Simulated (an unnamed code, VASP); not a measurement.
## One calculation of TaN, two programs

```
Ta N
1.0
     2.90220    0.00000    0.00000
    -1.45110    2.51338    0.00000
     0.00000    0.00000    5.88688
Ta N
2 2
Direct
  0.00000 0.00000 0.00000
  0.00000 0.00000 0.50000
  0.33333 0.66667 0.25000
  0.66667 0.33333 0.75000
```

Alike in both runs: task relaxation of cell and atoms; functional r2SCAN; k mesh 18 × 18 × 8; occupations gaussian, width 0.1 eV; no spin polarisation.

|  | VASP | unnamed code |
| --- | --- | --- |
| version | VASP 6.6.1 | unnamed code |
| potentials or method | VASP PAW PBE potentials, release 64 (Ta_pv, N) | scalar-relativistic, plane waves, PAW |
| plane-wave cutoff (eV) | 600 | 500 |
| valence electrons in the cell | 32 | 36 |

|  | VASP | unnamed code | unnamed code less VASP |
| --- | --- | --- | --- |
| gap on the k mesh at the Fermi level, each at its own relaxed structure (eV) | none | none | - |
| relaxed volume (Å³/atom) | 10.80 | 10.74 | -0.056 |
| relaxed length of the cell vector where the two differ most in proportion (Å) | 2.907 | 2.902 | -0.0051 |

VASP's potentials were made for PBE, not for r2SCAN. A gap of «none» marks a metal or a gap that the smearing closes. VASP's potentials hold 32 valence electrons a cell and the unnamed code's 36, so a difference there can come from the potentials and not from the codes.

Spin-orbit coupling is off throughout.

Cost of the runs:

|  | VASP | unnamed code |
| --- | --- | --- |
| wall time | not given | 10 s |
| run on | 2 cores (one MPI rank each) | 4 threads |
| processor | Intel Xeon 6975P-C (Granite Rapids) | Intel Xeon 6975P-C (Granite Rapids) |
| launch command | `mpirun -np 2 vasp_std > vasp.out` | `dft run input.yaml --threads 4 --pin off --max-ram 10240MiB --backend cpu --events-out ev --progress --plain --runs-dir out` |

Each time is that of a single run on a shared host, so it is rough. The unnamed code's time covers its whole relaxation, of 4 steps. The unnamed code was a development build. These times show the scale of the cost.
